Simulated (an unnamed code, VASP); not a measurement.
Two plane-wave programs on C

File INCAR:

```
PREC = Accurate
ENCUT = 520
EDIFF = 1E-6
ISMEAR = 0
SIGMA = 0.05
LREAL = False
LASPH = True
NELM = 60
ALGO = Normal
ISIF = 2
LWAVE = False
LCHARG = False
GGA = PS
IVDW = 12
NBANDS = 11
```

KPOINTS

```
regular mesh
0
Gamma
  15 15 15
```

The input POSCAR:

```
C
1.0
    1.2188450278      0.7037005049      3.2557198513
   -1.2188450278      0.7037005049      3.2557198513
    0.0000000000     -1.4074010098      3.2557198513
C
2
Direct
    0.1665836162      0.1665836162      0.1665836162
    0.8334163838      0.8334163838      0.8334163838
```

Input for the unnamed code:

```yaml
crystal:
  lattice:
    - [1.2188450278, 0.7037005049, 3.2557198513]
    - [-1.2188450278, 0.7037005049, 3.2557198513]
    - [0.0, -1.4074010098, 3.2557198513]
  atoms:
    - { symbol: C, position: [0.1665836162, 0.1665836162, 0.1665836162] }
    - { symbol: C, position: [0.8334163838, 0.8334163838, 0.8334163838] }
basis:
  ecutwfc: 520.0
kpoints:
  mp_grid: { grid: [15, 15, 15] }
hamiltonian:
  xc: pbesol
  pseudopotentials: { kind: paw, paw: { folder: soft_1 } }
  dispersion: d3bj
scf:
  occupations: { method: gaussian, width: 0.05 }
output:
  forces: true
  stress: true
  eigenvalues: true
```

Change from the starting cell: mode 5 frozen in at +0.000 Å, equal normal strain along x, y and z -0.0083.

Alike in both runs: task single point; functional PBEsol; dispersion D3(BJ); k mesh 15 × 15 × 15; occupations gaussian, width 0.05 eV; no spin polarisation.

|  | VASP | unnamed code |
| --- | --- | --- |
| version | VASP 6.6.1 | unnamed code |
| potentials or method | VASP PAW PBE potentials, release 64 (C) | scalar-relativistic, plane waves, PAW |
| plane-wave cutoff (eV) | 520 | 520 |
| valence electrons in the cell | 8 | 8 |

The unnamed code gave:

| Item | Value |
| --- | --- |
| gap on the k mesh at the Fermi level (eV) | 0.78 |
| least direct gap on the mesh (eV) | 0.78 |
| pressure (GPa) | 8.0 |
| traceless stress, the component that is largest in VASP (GPa) | -7.69 |

What did VASP give for the same quantities?

gap on the k mesh at the Fermi level (eV): 0.78; least direct gap on the mesh (eV): 0.78; pressure (GPa): 8.8; traceless stress, the component that is largest in VASP (GPa): -8.56.

VASP's potentials were made for PBE, not for PBEsol, and the unnamed code warns of the same on its side.

Run times:

- unnamed code: 4.6 s of wall time on 1 thread of an AMD EPYC 7R43 (Zen 3), started by `dft run input.yaml --threads 1 --pin off --max-ram 2048MiB --backend cpu --events-out ev --progress --plain --runs-dir out`.

Each time is that of a single run on a shared host, so it is rough. A run may also have computed things that aren't shown. The unnamed code was a development build. These times show the scale of the cost.
